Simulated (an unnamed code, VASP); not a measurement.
# Two plane-wave programs on MgSbP

```
Mg Sb P
1.0
     4.33850    0.00000    0.00000
    -2.16925    3.75725    0.00000
     0.00000    0.00000    9.35530
Mg Sb P
2 2 2
Direct
  0.33333 0.66667 0.16469
  0.66667 0.33333 0.83531
  0.33333 0.66667 0.58639
  0.66667 0.33333 0.41361
  0.00000 0.00000 0.87718
  0.00000 0.00000 0.12282
```

Alike in both runs: functional PBE; k mesh 6 × 6 × 4; occupations gaussian, width 0.1 eV; no spin polarisation.

The unnamed code relaxed the structure, and its values are those at the end. VASP's run is a single point on that final structure, the one shown.

```csv
,VASP,unnamed code
version,VASP 6.6.1,unnamed code
potentials or method,"VASP PAW PBE potentials, release 64 (Mg, Sb, P)","scalar-relativistic, plane waves, PAW"
plane-wave cutoff (eV),520,420
valence electrons in the cell,24,60
```

The unnamed code gave:

* gap on the k mesh at the Fermi level (eV): none
* pressure (GPa): 0.0
* rms of the force components (eV/Å): 0.002

Q: Which values does VASP return?

A: gap on the k mesh at the Fermi level (eV): none; pressure (GPa): -0.1; rms of the force components (eV/Å): 0.016.

A gap of «none» marks a metal or a gap that the smearing closes. VASP's potentials hold 24 valence electrons a cell and the unnamed code's 60, so a difference there can come from the potentials and not from the codes.

Spin-orbit coupling is off throughout.

Run times:

|  | unnamed code | VASP |
| --- | --- | --- |
| wall time | 119 s | not given |
| run on | 1 thread | 1 core |
| processor | Arm Neoverse V2 | Intel Xeon Platinum 8259CL (Skylake/Cascade Lake) |
| launch command | `dft run input.yaml --threads 1 --pin off --max-ram 2560MiB --backend cpu --events-out ev --progress --plain --runs-dir out` | `mpirun -np 1 vasp_std > vasp.out` |

Each run was timed once on a shared host, so it is rough. The unnamed code's time covers its whole relaxation, of 22 steps. The unnamed code was a development build. These times show the scale of the cost.
